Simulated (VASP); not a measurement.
## Ni2O3: single point with PBE

Crystal: Ni2O3.

```
CELL_PARAMETERS angstrom
4.66855 0.00000 0.00000
0.00000 4.66855 0.00000
0.00000 0.00000 4.66855
ATOMIC_POSITIONS crystal
Ni 0.25000 0.25000 0.25000
Ni 0.75000 0.75000 0.25000
Ni 0.75000 0.25000 0.75000
Ni 0.25000 0.75000 0.75000
O 0.50000 0.00000 0.00000
O 0.00000 0.50000 0.00000
O 0.00000 0.00000 0.50000
O 0.50000 0.50000 0.00000
O 0.50000 0.00000 0.50000
O 0.00000 0.50000 0.50000
```

```yaml
Program: VASP 6.6.1
Task: single point
Functional: PBE
Potentials_or_basis: VASP PAW PBE potentials, release 64 (Ni, O)
Cutoff: 520 eV
k_mesh: 8 × 8 × 8
Occupations: fermi-dirac, width 0.0612256 eV
Spin: no spin polarisation
```

```yaml
Pressure: -10.0 GPa
Band_gap_on_the_k_mesh: zero (bands 38 and 39 overlap by 0.75 eV)
```

Levels at points of the mesh, in eV from the Fermi level:
```csv
k point,band 35,band 36,band 37,band 38,band 39,band 40,band 41,band 42
"(0.00, 0.00, 0.00)",-0.88,-0.69,-0.69,-0.69,1.07,1.07,1.07,1.17
"(0.50, 0.00, 0.00)",-0.90,-0.90,-0.43,-0.43,0.33,0.33,0.74,0.74
"(0.50, 0.50, 0.00)",-1.05,-1.05,-0.06,-0.06,0.05,0.05,0.60,0.60
"(0.50, 0.50, 0.50)",-1.08,-1.08,-0.65,-0.65,-0.65,0.91,0.91,0.91
```

It took 3.8 min on 1 thread of Intel Xeon 8481C (shared host), peak memory 0.28 GiB.

Caveat: the cell stands under tension; the run has no spin polarisation; semilocal functionals often make such compounds metallic where correlation or magnetic order opens a gap, which also shifts bond lengths. With open d or f shells a metallic result of PBE can be an artefact of self-interaction; +U or a hybrid may open a gap.
